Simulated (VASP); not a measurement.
GaAs:

```
CELL_PARAMETERS angstrom
0.00000 2.82650 2.82650
2.82650 0.00000 2.82650
2.82650 2.82650 0.00000
ATOMIC_POSITIONS crystal
Ga 0.00000 0.00000 0.00000
As 0.25531 0.25531 0.25531
```

```yaml
Program: VASP 6.6.1
Task: relaxation of the atoms
Functional: HSE06
Potentials_or_basis: VASP PAW PBE potentials, release 64 (Ga_d, As)
Cutoff: 450 eV
k_mesh: 3 × 3 × 3
Occupations: gaussian, width 0.01 eV
Spin: no spin polarisation
```

At the start: pressure 2.2 GPa; volume 22.58 Å³/atom.

**Question.** How do energy, volume and symmetry change on relaxing?

**Answer.** Over 3 steps the energy falls by 6.5 meV/atom at a fixed cell; space group F-43m (No. 216, to 0.1 Å) before and after.

The path:
```tsv
step	energy change (eV)	largest force (eV/Å)	pressure (GPa)
1	0.0000	0.4843	2.20
2	-0.0129	0.0534	2.11
3	-0.0130	0.0002	2.11
```

Final structure:
```xyz
2
Lattice="0.0000 2.8265 2.8265 2.8265 0.0000 2.8265 2.8265 2.8265 0.0000" Properties=species:S:1:pos:R:3 pbc="T T T"
Ga    0.0150    0.0150    0.0150
As    1.4282    1.4282    1.4282
```

Caveat: the k points lie up to 0.64 Å⁻¹ apart; the PAW data sets were made with another functional, which shifts forces and pressure a little.

Cost: the HSE06 relaxation behind this (2 atoms in its input) took 5.5 min of wall time on one MPI rank of Intel Xeon (Emerald Rapids). Command: `mpirun -np 1 vasp_std > vasp.out`. The host was shared, so the time is rough.
